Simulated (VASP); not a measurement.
Input of a VASP 6.6.1 run:

File INCAR:

```
ALGO = Normal
EDIFF = 1E-6
ENCUT = 1000
GGA = PE
GGA_COMPAT = False
ISIF = 2
ISMEAR = 0
ISYM = 0
IVDW = 12
LASPH = True
LCHARG = True
LELF = True
LREAL = False
LVHAR = True
LWAVE = False
NBANDS = 15
NELM = 120
NELMDL = -8
PREC = Accurate
SIGMA = 0.005
```

KPOINTS

```
k-points
0
Gamma
  1 1 1
```

File POSCAR:

```
HO
1.0
   14.0000000000      0.0000000000      0.0000000000
    0.0000000000     14.5000000000      0.0000000000
    0.0000000000      0.0000000000     15.0000000000
O H
2 2
Direct
    0.4538078077      0.5189988608      0.5244575539
    0.5444587010      0.5197596106      0.4758933737
    0.4158941639      0.4799032808      0.4850264212
    0.5841083943      0.4843547889      0.5170574125
```

Potentials or basis: VASP PAW PBE potentials, release 64 (O_h, H_h).

Command:

```sh
$ cat potpaw_PBE.64/O_h/POTCAR potpaw_PBE.64/H_h/POTCAR > POTCAR
$ mpirun -np 1 vasp_gam > vasp.out
```

Estimate the gap between the frontier levels.

4.96 eV.

Predict the dispersion energy per atom.

-0.006 eV.

Forces in eV/Å, atoms in the order of the input:
```
O   -0.024 -0.007 -0.003
O    0.025 -0.005  0.004
H    0.001  0.006  0.008
H   -0.001  0.006 -0.009
```

Cost: the PBE+D3(BJ) single point behind this (4 atoms in its input) took 14 min of wall time on one MPI rank of AMD EPYC 7R13 (Zen 3). The host was shared with other jobs.
